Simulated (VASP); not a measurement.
# Ge (Fd-3m) in VASP: single point with PBE

Aim: the single point of Ge with PBE.

All numbers are computed with VASP 6.6.1; they aren't measurements. Logs are shortened: lines on timing, memory, paths and dates and some standing lists are left out, and cuts for length are marked.

**1. The cell of the first run**

Symmetry: Fd-3m, No. 227, cubic system. The conventional cell has a = 5.760 Å, b = 5.760 Å, c = 5.760 Å, α = 90.00°, β = 90.00°, γ = 90.00°. Within 3.3 Å of Ge (site symmetry -43m) lie 4 Ge at 2.49 Å.

**2. Single point, PBE**

Contents of INCAR:

```
SYSTEM = Ge
PREC     = Accurate       ! precision mode
ENCUT    = 520            ! plane-wave cutoff, eV
EDIFF    = 1E-7           ! SCF threshold, eV
ISMEAR   = 0              ! smearing method
SIGMA    = 0.1            ! smearing width, eV
LREAL    = Auto         
LASPH    = .TRUE.         ! aspherical terms in the spheres
NELM     = 80             ! most SCF steps
ALGO     = Normal         ! electronic algorithm
ISIF     = 2              ! what is computed and relaxed
LWAVE    = .FALSE.        ! write WAVECAR
LCHARG   = .FALSE.        ! write CHGCAR
GGA      = PE             ! functional
NBANDS   = 246            ! bands
```

Contents of KPOINTS:

```
regular mesh
0
G
  3 3 3
  0 0 0
```

Contents of POSCAR:

```
Ge
1.0
   -5.7596317150     -5.7596317150      5.7596317150
    5.7596317150      5.7596317150      5.7596317150
   -5.7596317150      5.7596317150     -5.7596317150
Ge
32
Direct
    0.0000000000      0.5000000000      0.0000000000
    0.2500000000      0.5000000000      0.7500000000
    0.0000000000      0.7500000000      0.7500000000
    0.5000000000      0.5000000000      0.5000000000
    0.2500000000      0.7500000000      0.5000000000
    0.0000000000      0.0000000000      0.5000000000
    0.7500000000      0.5000000000      0.2500000000
    0.5000000000      0.7500000000      0.2500000000
    0.2500000000      0.0000000000      0.2500000000
    0.0000000000      0.2500000000      0.2500000000
    0.7500000000      0.7500000000      0.0000000000
    0.5000000000      0.0000000000      0.0000000000
    0.2500000000      0.2500000000      0.0000000000
    0.7500000000      0.0000000000      0.7500000000
    0.5000000000      0.2500000000      0.7500000000
    0.7500000000      0.2500000000      0.5000000000
    0.0000000000      0.7500000000      0.0000000000
    0.2500000000      0.7500000000      0.7500000000
    0.0000000000      0.0000000000      0.7500000000
    0.5000000000      0.7500000000      0.5000000000
    0.2500000000      0.0000000000      0.5000000000
    0.0000000000      0.2500000000      0.5000000000
    0.7500000000      0.7500000000      0.2500000000
    0.5000000000      0.0000000000      0.2500000000
    0.2500000000      0.2500000000      0.2500000000
    0.0000000000      0.5000000000      0.2500000000
    0.7500000000      0.0000000000      0.0000000000
    0.5000000000      0.2500000000      0.0000000000
    0.2500000000      0.5000000000      0.0000000000
    0.7500000000      0.2500000000      0.7500000000
    0.5000000000      0.5000000000      0.7500000000
    0.7500000000      0.5000000000      0.5000000000
```

Potentials or basis: VASP PAW PBE potentials, release 64 (Ge_d).

Command:

```
$ cat potpaw_PBE.64/Ge_d/POTCAR > POTCAR
$ mpirun -np 1 vasp_std > vasp.out
```

OUTCAR:

```text
SYSTEM = Ge
   PREC = Accurate
   ENCUT = 520
   EDIFF = 1E-7
   ISMEAR = 0
   LREAL = Auto
   LASPH = .TRUE.
   NELM = 80
   ISIF = 2
   GGA = PE

 ion  position               nearest neighbor table
   1  0.000  0.500  0.000-  17 2.49  26 2.49  29 2.49  30 2.49
   2  0.250  0.500  0.750-  18 2.49  22 2.49  29 2.49  31 2.49
   3  0.000  0.750  0.750-  17 2.49  18 2.49  19 2.49  32 2.49
   4  0.500  0.500  0.500-  20 2.49  25 2.49  31 2.49  32 2.49
   5  0.250  0.750  0.500-  18 2.49  20 2.49  21 2.49  26 2.49
   6  0.000  0.000  0.500-  19 2.49  21 2.49  22 2.49  23 2.49
[... 24 lines left out ...]
  31  0.500  0.500  0.750-   2 2.49   4 2.49  11 2.49  15 2.49
  32  0.750  0.500  0.500-   3 2.49   4 2.49   7 2.49  16 2.49

  LATTYP: Found a body centered cubic cell.
 ALAT       =    11.5192634300

  Lattice vectors:

 A1 = (  -5.7596317150,  -5.7596317150,   5.7596317150)
 A2 = (   5.7596317150,   5.7596317150,   5.7596317150)
 A3 = (  -5.7596317150,   5.7596317150,  -5.7596317150)

Analysis of symmetry for initial positions (statically):
=====================================================================
 Subroutine PRICEL returns following result:

  LATTYP: Found a face centered cubic cell.
 ALAT       =     5.7596317150

  Lattice vectors:

 A1 = (   2.8798158575,   2.8798158575,   0.0000000000)
 A2 = (   2.8798158575,  -0.0000000000,  -2.8798158575)
 A3 = (  -0.0000000000,   2.8798158575,  -2.8798158575)

  16 primitive cells build up your supercell.

 Routine SETGRP: Setting up the symmetry group for a
 body centered cubic supercell.

 Subroutine GETGRP returns: Found 48 space group operations
 (whereof 24 operations were pure point group operations)
 out of a pool of 48 trial point group operations.

The static configuration has the point symmetry T_d .
 The point group associated with its full space group is O_h .

Analysis of symmetry for dynamics (positions and initial velocities):
=====================================================================
 Subroutine PRICEL returns following result:

  LATTYP: Found a face centered cubic cell.
 ALAT       =     5.7596317150

  Lattice vectors:

 A1 = (   2.8798158575,   2.8798158575,   0.0000000000)
 A2 = (   2.8798158575,  -0.0000000000,  -2.8798158575)
 A3 = (  -0.0000000000,   2.8798158575,  -2.8798158575)

  16 primitive cells build up your supercell.

 Routine SETGRP: Setting up the symmetry group for a
 body centered cubic supercell.

 Subroutine GETGRP returns: Found 48 space group operations
 (whereof 24 operations were pure point group operations)
 out of a pool of 48 trial point group operations.

The dynamic configuration has the point symmetry T_d .
 The point group associated with its full space group is O_h .

 Subroutine INISYM returns: Found 48 space group operations
 (whereof 24 operations are pure point group operations),
 and found    16 'primitive' translations

----------------------------------------------------------------------------------------

                                     Primitive cell

  volume of cell :      47.7666

  direct lattice vectors                    reciprocal lattice vectors
     2.879815857  2.879815857  0.000000000     0.173622212  0.173622212  0.173622212
     2.879815857 -0.000000000 -2.879815857     0.173622212 -0.173622212 -0.173622212
    -0.000000000  2.879815857 -2.879815857    -0.173622212  0.173622212 -0.173622212

  length of vectors
     4.072674643  4.072674643  4.072674643     0.300722493  0.300722493  0.300722493

  position of ions in fractional coordinates (direct lattice)
     0.500000000  0.500000000  0.500000000
     0.250000000  0.250000000  0.250000000

  ion indices of the primitive-cell ions
   primitive index   ion index
                 1           1
                 2          17

----------------------------------------------------------------------------------------

 KPOINTS: regular mesh

Automatic generation of k-mesh.
 Grid dimensions read from file:
 generate k-points for:    3    3    3

 Generating k-lattice:

  Cartesian coordinates                     Fractional coordinates (reciprocal lattice)
    -0.028937035  0.000000000  0.028937035     0.333333333  0.000000000  0.000000000
     0.000000000  0.028937035  0.028937035     0.000000000  0.333333333  0.000000000
    -0.028937035  0.028937035  0.000000000     0.000000000  0.000000000  0.333333333

  Length of vectors
     0.040923148  0.040923148  0.040923148

  Shift w.r.t. Gamma in fractional coordinates (k-lattice)
     0.000000000  0.000000000  0.000000000

 Subroutine IBZKPT returns following result:
 ===========================================

 Found      4 irreducible k-points:

 Following reciprocal coordinates:
            Coordinates               Weight
  0.000000  0.000000  0.000000      1.000000
  0.333333  0.000000  0.000000     12.000000
  0.333333  0.333333  0.000000      8.000000
 -0.333333  0.333333  0.333333      6.000000
   k-points           NKPTS =      4   k-points in BZ     NKDIM =      4   number of bands    NBANDS=    246
   number of dos      NEDOS =    301   number of ions     NIONS =     32
   total plane-waves  NPLWV = 512000
   dimension x,y,z NGX =    80 NGY =   80 NGZ =   80
   dimension x,y,z NGXF=   160 NGYF=  160 NGZF=  160
   ions per type =              32
   NGX,Y,Z   is equivalent  to a cutoff of  13.33, 13.33, 13.33 a.u.
   NGXF,Y,Z  is equivalent  to a cutoff of  26.66, 26.66, 26.66 a.u.
 SYSTEM =  Ge
   PREC   = accura    normal or accurate (medium, high low for compatibility)
   ISTART =      0    job   : 0-new  1-cont  2-samecut
   ICHARG =      2    charge: 1-file 2-atom 10-const
   ISPIN  =      1    spin polarized calculation?
   LNONCOLLINEAR =      F non collinear calculations
   LSORBIT =      F    spin-orbit coupling
   LASPH  =      T    aspherical Exc in radial PAW
   ENCUT  =  520.0 eV  38.22 Ry    6.18 a.u.  18.55 18.55 18.55*2*pi/ulx,y,z
   NELM   =     80;   NELMIN=  2; NELMDL= -5     # of ELM steps
   EDIFF  = 0.1E-06   stopping-criterion for ELM
   LREAL  =      T    real-space projection
   EDIFFG = 0.1E-05   stopping-criterion for IOM
   NSW    =      0    number of steps for IOM
   IBRION =     -1    ionic relax: 0-MD 1-quasi-New 2-CG
   NFREE  =      0    steps in history (QN), initial steepest desc. (CG)
   ISIF   =      2    stress and relaxation
   ISYM   =      2    0-nonsym 1-usesym 2-fastsym
   POTIM  = 0.5000    time-step for ionic-motion
   TEBEG  =    0.0;   TEEND  =   0.0 temperature during run
   PSTRESS=    0.0 pullay stress
   NELECT =     448.0000    total number of electrons
   NUPDOWN=      -1.0000    fix difference up-down
   EMIN   =  10.00;   EMAX   =-10.00  energy-range for DOS
   EFERMI =   0.00;   METHOD = LEGACY
   ISMEAR =     0;   SIGMA  =   0.10  broadening in eV -4-tet -1-fermi 0-gaus
   EFERMI_NEDOS =   21; number of points for ismear=-14 and -15
   IALGO  =     38    algorithm
   IMIX   =      4    mixing-type and parameters
     AMIX     =   0.40;   BMIX     =  1.00
     AMIX_MAG =   1.60;   BMIX_MAG =  1.00
  volume/ion in A,a.u.               =      23.88       161.17
  Fermi-wavevector in a.u.,A,eV,Ry     =   1.370102  2.589117 25.540565  1.877179
  Thomas-Fermi vector in A             =   2.495918
   LORBIT       =      0    0 simple, 1 ext, 2 COOP (PROOUT), +10 PAW based schemes
   GGA     = PE    functional components
   LHFCALC =     F    Hartree Fock is set to
   AEXX    =    0.0000 exact exchange contribution
   IVDW    =     0    specifies the selected vdW correction
   LEPSILON=     F    determine dielectric tensor
   LRPA    =     F    only Hartree local field effects (RPA)
 non-spin polarized calculation
 Gauss-broadening in eV      SIGMA  =   0.10
  energy-cutoff  :      520.00
  volume of cell :      764.27
 maximum number of plane-waves:     20785
 NGX is ok and might be reduce to    80

 number of electron     448.0000033 magnetization

 Free energy of the ion-electron system (eV)
  ---------------------------------------------------
  ext. energy  EPLUGINS =         0.00000000
  ---------------------------------------------------
  free energy    TOTEN  =      -144.57733156 eV

  energy without entropy =     -144.57082828  energy(sigma->0) =     -144.57407992

 E-fermi :   4.5179     XC(G=0):  -9.6733

 val. band max:        4.4851302422   @ k =   0.0000   0.0000   0.0000
 cond. band min:       4.7326847657   @ k =   0.3333   0.3333   0.0000
 fundamental gap:      0.2475545235
 Fermi energy:         4.5179212621

 k-point     1 :       0.0000    0.0000    0.0000
  band No.  band energies     occupation
      1     -20.2967      2.00000
      2     -20.2967      2.00000
      3     -20.2967      2.00000
      4     -20.2967      2.00000
      5     -20.2967      2.00000
      6     -20.2967      2.00000
[... 228 lines left out ...]
    235       6.3378      0.00000
    236       6.3378      0.00000

 k-point     2 :       0.3333    0.0000    0.0000
  band No.  band energies     occupation
      1     -20.3063      2.00000
      2     -20.3009      2.00000
      3     -20.3007      2.00000
      4     -20.3007      2.00000
      5     -20.3007      2.00000
      6     -20.3007      2.00000
[... 228 lines left out ...]
    235       6.2272      0.00000
    236       6.2272      0.00000

 k-point     3 :       0.3333    0.3333    0.0000
  band No.  band energies     occupation
      1     -20.3032      2.00000
      2     -20.3032      2.00000
      3     -20.3032      2.00000
      4     -20.3032      2.00000
      5     -20.3032      2.00000
      6     -20.3032      2.00000
[... 228 lines left out ...]
    235       6.2626      0.00000
    236       6.2626      0.00000

 k-point     4 :      -0.3333    0.3333    0.3333
  band No.  band energies     occupation
      1     -20.3048      2.00000
      2     -20.3048      2.00000
      3     -20.3048      2.00000
      4     -20.3048      2.00000
      5     -20.3002      2.00000
      6     -20.3002      2.00000
[... 228 lines left out ...]
    235       6.4390      0.00000
    236       6.9229      0.00000
 [bands above 236 left out]

------------------------ aborting loop because EDIFF is reached ----------------------------------------

  FORCE on cell =-STRESS in cart. coord.  units (eV):
  Direction    XX          YY          ZZ          XY          YZ          ZX
  --------------------------------------------------------------------------------------
  -------------------------------------------------------------------------------------
  Total        0.1596879      0.1596879      0.1596879      0.0000000      0.0000000      0.0000000
  in kB        0.3347638      0.3347638      0.3347638      0.0000000      0.0000000      0.0000000
  external PRESSURE =       0.3347638 kB  Pullay stress =       0.0000000 kB

 VOLUME and BASIS-vectors are now :
 -----------------------------------------------------------------------------
  energy-cutoff  :      520.00
  volume of cell :      764.27
      direct lattice vectors                 reciprocal lattice vectors
    -5.759631715 -5.759631715  5.759631715    -0.086811106  0.000000000  0.086811106
     5.759631715  5.759631715  5.759631715     0.000000000  0.086811106  0.086811106
    -5.759631715  5.759631715 -5.759631715    -0.086811106  0.086811106  0.000000000

 POSITION                                       TOTAL-FORCE (eV/Angst)
 -----------------------------------------------------------------------------------
      2.87982      2.87982      2.87982         0.000000     -0.000000      0.000000
     -2.87982      5.75963      0.00000        -0.000000     -0.000000      0.000000
      0.00000      8.63945      0.00000         0.000000     -0.000000      0.000000
     -2.87982      2.87982      2.87982         0.000000     -0.000000      0.000000
     -0.00000      5.75963      2.87982         0.000000     -0.000000      0.000000
     -2.87982      2.87982     -2.87982         0.000000     -0.000000      0.000000
[... 24 lines left out ...]
     -4.31972      4.31972      1.43991         0.000000      0.000000     -0.000000
     -4.31972      1.43991      4.31972         0.000000      0.000000     -0.000000
 -----------------------------------------------------------------------------------
    total drift:                                0.000000     -0.000000      0.000000

  FREE ENERGIE OF THE ION-ELECTRON SYSTEM (eV)
  ---------------------------------------------------
  free  energy   TOTEN  =      -144.5773315599 eV

  energy  without entropy=     -144.5708282809  energy(sigma->0) =     -144.57407992
```

Wall time 24 min (1 thread of Intel Xeon Platinum 8488C (Sapphire Rapids), shared host); peak memory 1.2 GiB.

Results:

```yaml
Free_energy: -144.5773 eV
Pressure: 0.0 GPa
Band_gap_on_the_k_mesh: zero (filled and empty bands touch)
```

Levels at points of the mesh, in eV from the Fermi level:
```
           k point  band 222  band 223  band 224  band 225  band 226  band 227
(0.00, 0.00, 0.00)     -0.48     -0.03     -0.03     -0.03      0.78      0.78
```

Caveat: semilocal functionals underestimate gaps, and a narrow one can read as zero.

The gap in the log of VASP goes by the Fermi energy; the results here count the filled bands.